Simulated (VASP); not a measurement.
Input of a VASP 6.6.1 run:

File POSCAR:

```
Y
1.0
    0.0000000000      3.4688130562      3.4688130562
    3.4688130562      0.0000000000      3.4688130562
    3.4688130562      3.4688130562      0.0000000000
Y
2
Direct
    0.0000000000      0.0000000000      0.0000000000
    0.2500000000      0.2500000000      0.2500000000
```

INCAR.step1

```
SYSTEM = Y
ALGO = Normal
EDIFF = 1E-4
ENCUT = 520
GGA = PE
ISMEAR = 0
LASPH = .TRUE.
LCHARG = .FALSE.
LREAL = .FALSE.
LWAVE = .TRUE.
NBANDS = 18
NELM = 80
PREC = Accurate
SIGMA = 0.05
```

Contents of INCAR.step2:

```
SYSTEM = Y
ALGO = Normal
EDIFF = 1E-6
ENCUT = 520
ISIF = 2
ISMEAR = 0
ISTART = 1
LASPH = .TRUE.
LCHARG = .FALSE.
LMIXTAU = .TRUE.
LREAL = .FALSE.
LWAVE = .FALSE.
METAGGA = R2SCAN
NBANDS = 18
NELM = 80
PREC = Accurate
SIGMA = 0.05
```

File KPOINTS:

```
k-points
0
G
  11 11 11
  0 0 0
```

Potentials or basis: VASP PAW PBE potentials, release 64 (Y_sv).

The run is started by

```bash
$ cat potpaw_PBE.64/Y_sv/POTCAR > POTCAR
$ cp INCAR.step1 INCAR
$ mpirun -np 1 vasp_std > vasp.out
$ cp INCAR.step2 INCAR
$ mpirun -np 1 vasp_std > vasp.out
```

(1) Predict the pressure.

(2) Estimate the band gap on the k mesh.

## Answers

(1) 0.0 GPa.

(2) zero (bands 11 and 12 overlap by 0.72 eV).

Caveat: the PAW data sets were made with another functional, which shifts forces and pressure a little.

Run time: the r2SCAN single point behind this (2 atoms in its input) needed 4.5 min (wall time) on one MPI rank of AMD EPYC 9R45 (Zen 5). The host was shared with other jobs.
